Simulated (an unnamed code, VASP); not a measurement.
One calculation of ZnAu, two programs

The input POSCAR:

```
ZnAu
1.0
    3.2060400000      0.0000000000      0.0000000000
    0.0000000000      3.2060400000      0.0000000000
    0.0000000000      0.0000000000      3.2060400000
Au Zn
1 1
Direct
    0.0000000000      0.0000000000      0.0000000000
    0.5000000000      0.5000000000      0.5000000000
```

Contents of INCAR.step1:

```
PREC = Accurate
ENCUT = 550
ISMEAR = -1
SIGMA = 0.0129
LREAL = F
LASPH = T
NELM = 120
NBANDS = 18
GGA = PE
ALGO = Normal
EDIFF = 1E-5
LWAVE = T
LCHARG = F
GGA_COMPAT = F
```

Contents of INCAR.step2:

```
PREC = Accurate
ENCUT = 550
EDIFF = 1E-6
ISMEAR = -1
SIGMA = 0.0129
LREAL = F
LASPH = T
NELM = 120
ALGO = Normal
ISIF = 2
LWAVE = F
LCHARG = T
METAGGA = R2SCAN
LMIXTAU = T
LELF = T
LVHAR = T
NBANDS = 18
ISTART = 1
GGA_COMPAT = F
```

File KPOINTS:

```
Automatic mesh
0
Gamma
  10 10 10
```

Input for the unnamed code:

```yaml
crystal:
  lattice:
    - [3.20604, 0.0, 0.0]
    - [0.0, 3.20604, 0.0]
    - [0.0, 0.0, 3.20604]
  atoms:
    - { symbol: Au, position: [0.0, 0.0, 0.0] }
    - { symbol: Zn, position: [0.5, 0.5, 0.5] }
  symmetry: { tolerance: 0.0003 }
kpoints:
  mp_grid: { grid: [10, 10, 10], shift: [0, 0, 0] }
  band_path:
    path:
      - [0.0, 0.0, 0.0]
      - [0.0, 0.5, 0.0]
      - [0.5, 0.5, 0.0]
      - [0.0, 0.0, 0.0]
      - [0.5, 0.5, 0.5]
      - [0.0, 0.5, 0.0]
      - [0.5, 0.5, 0.5]
      - [0.5, 0.5, 0.0]
    npoints: 8
magnetization:
  spin_polarized: false
scf:
  occupations: { method: fermi_dirac, width: 0.0129 }
  lower_state_search: "off"
  max_iter: 200
hamiltonian:
  pseudopotentials: { kind: paw }
  xc: r2scan
basis:
  ecutwfc: 500
  fft_grid_basis: typed
output:
  forces: true
  stress: true
  eigenvalues: true
  bader: true
  populations: true
  elf: true
  write_potential: true
  volumetric_format: npy
  dos:
    e_range: [-12, 8]
    de: 0.05
    projected: { site_lists: { Au: [Au], Zn: [Zn] } }
checkpoint:
  read: saved_state
```

Alike in both runs: task single point; functional r2SCAN; k mesh 10 × 10 × 10; occupations fermi-dirac, width 0.0129 eV; no spin polarisation.

```csv
,VASP,unnamed code
version,VASP 6.6.1,unnamed code
potentials or method,"VASP PAW PBE potentials, release 64 (Au, Zn)",PAW plane waves
plane-wave cutoff (eV),550,500
valence electrons in the cell,23,31
```

```csv
,VASP,unnamed code,unnamed code less VASP
pressure (GPa),-6.4,-6.5,-0.15
```

VASP's potentials were made for PBE, not for r2SCAN. VASP's potentials hold 23 valence electrons a cell and the unnamed code's 31, so a difference there can come from the potentials and not from the codes.

Neither program's run includes spin-orbit coupling.
